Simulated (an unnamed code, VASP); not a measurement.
YBRh3 in VASP and in the unnamed code

POSCAR

```
YBRh3
1.0
    4.1641000000      0.0000000000      0.0000000000
    0.0000000000      4.1641000000      0.0000000000
    0.0000000000      0.0000000000      4.1641000000
Y B Rh
1 1 3
Direct
    0.0000000000      0.0000000000      0.0000000000
    0.5000000000      0.5000000000      0.5000000000
    0.0000000000      0.5000000000      0.5000000000
    0.5000000000      0.0000000000      0.5000000000
    0.5000000000      0.5000000000      0.0000000000
```

The input INCAR.step1:

```
  ALGO = Normal
  EDIFF = 1E-5
  ENCUT = 550
  GGA = PE
  GGA_COMPAT = False
  ISMEAR = 0
  LASPH = True
  LCHARG = False
  LREAL = False
  LWAVE = True
  NBANDS = 38
  NELM = 120
  PREC = Accurate
  SIGMA = 0.1
```

File INCAR.step2:

```
  ALGO = Normal
  EDIFF = 1E-6
  ENCUT = 550
  GGA_COMPAT = False
  ISIF = 2
  ISMEAR = 0
  ISTART = 1
  LASPH = True
  LCHARG = False
  LMIXTAU = True
  LREAL = False
  LWAVE = False
  METAGGA = R2SCAN
  NBANDS = 38
  NELM = 120
  PREC = Accurate
  SIGMA = 0.1
```

KPOINTS

```
k-points
0
Gamma
  4 4 4
```

Input for the unnamed code:

```yaml
crystal:
  lattice:
    - [4.1641, 0.0, 0.0]
    - [0.0, 4.1641, 0.0]
    - [0.0, 0.0, 4.1641]
  atoms:
    - { symbol: "Y", position: [0.0, 0.0, 0.0] }
    - { symbol: B, position: [0.5, 0.5, 0.5] }
    - { symbol: Rh, position: [0.0, 0.5, 0.5] }
    - { symbol: Rh, position: [0.5, 0.0, 0.5] }
    - { symbol: Rh, position: [0.5, 0.5, 0.0] }
basis:
  ecutwfc: 500
kpoints:
  mp_grid: { grid: [4, 4, 4] }
hamiltonian:
  xc: r2scan
scf:
  occupations: { method: gaussian, width: 0.1 }
output:
  forces: true
  stress: true
  eigenvalues: true
```

Alike in both runs: task single point; functional r2SCAN; k mesh 4 × 4 × 4; occupations gaussian, width 0.1 eV; no spin polarisation.

|  | VASP | unnamed code |
| --- | --- | --- |
| version | VASP 6.6.1 | unnamed code |
| potentials or method | VASP PAW PBE potentials, release 64 (Y_sv, B, Rh_pv) | scalar-relativistic, plane waves, PAW |
| plane-wave cutoff (eV) | 550 | 500 |
| valence electrons in the cell | 59 | 65 |

```tsv
	VASP	unnamed code	unnamed code less VASP
gap on the k mesh at the Fermi level (eV)	none	none	-
pressure (GPa)	1.9	1.4	-0.42
```

VASP's potentials were made for PBE, not for r2SCAN. A gap of «none» marks a metal or a gap that the smearing closes. VASP's potentials hold 59 valence electrons a cell and the unnamed code's 65, so a difference there can come from the potentials and not from the codes.

The k mesh is coarse, so the values compare programs but aren't converged.

Time and hardware:

- unnamed code: 6.3 s of wall time on 1 thread of an Arm Neoverse V1, started by `dft run input.yaml --threads 1 --pin off --max-ram 2560MiB --backend cpu --events-out ev --progress --plain --runs-dir out`.

Each time is that of a single run on a host shared with other jobs, which can slow it. A run may also have computed things that aren't shown. The unnamed code was a development build.
